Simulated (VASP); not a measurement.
Wanted: the native input for a VASP 6.6.1 run.

| Item | Value |
| --- | --- |
| Task | single point |
| Functional | PBEsol |
| Potentials or basis | VASP PAW PBE potentials, release 64 (Hf_pv) |
| Cutoff | 520 eV |
| k mesh | 18 × 18 × 8 |
| Occupations | gaussian, width 0.1 eV |
| Spin | no spin polarisation |
| Dipole correction | no |
| Further INCAR settings | ALGO = Normal; EDIFF = 1e-06; NBANDS = 17 |

The structure of Hf lies in POSCAR:

```
Hf
1.0
    3.1267652191      0.0000000000      0.0000000000
   -1.5633826096      2.7078581114      0.0000000000
    0.0000000000      0.0000000000      4.9495659944
Hf
2
Direct
    0.3333333333      0.6666666667      0.2500000000
    0.6666666667      0.3333333333      0.7500000000
```

One way to write it, as run:

INCAR

```
ALGO = Normal ; EDIFF = 1E-6
ENCUT = 520 ; GGA = PS
ISIF = 2 ; ISMEAR = 0
LASPH = True ; LCHARG = False
LREAL = False ; LWAVE = False
NBANDS = 17 ; NELM = 60
PREC = Accurate ; SIGMA = 0.1
```

KPOINTS

```
k-points
0
Gamma
  18 18 8
```

Potentials or basis: VASP PAW PBE potentials, release 64 (Hf_pv).

Run with:

```sh
$ cat potpaw_PBE.64/Hf_pv/POTCAR > POTCAR
$ mpirun -np 1 vasp_std > vasp.out
```

Results of the run:

```
Pressure               : 3.3 GPa
Band gap on the k mesh : zero (bands 10 and 11 overlap by 1.55 eV)
```

Caveat: the cell stands under pressure; the PAW data sets were made with another functional, which shifts forces and pressure a little; spin-orbit coupling is left out, which moves the levels of the heavy elements.

Wall time 35 s on 1 thread of Intel(R) Xeon(R) 6975P-C (Granite Rapids) (shared host), peak memory 0.24 GiB.
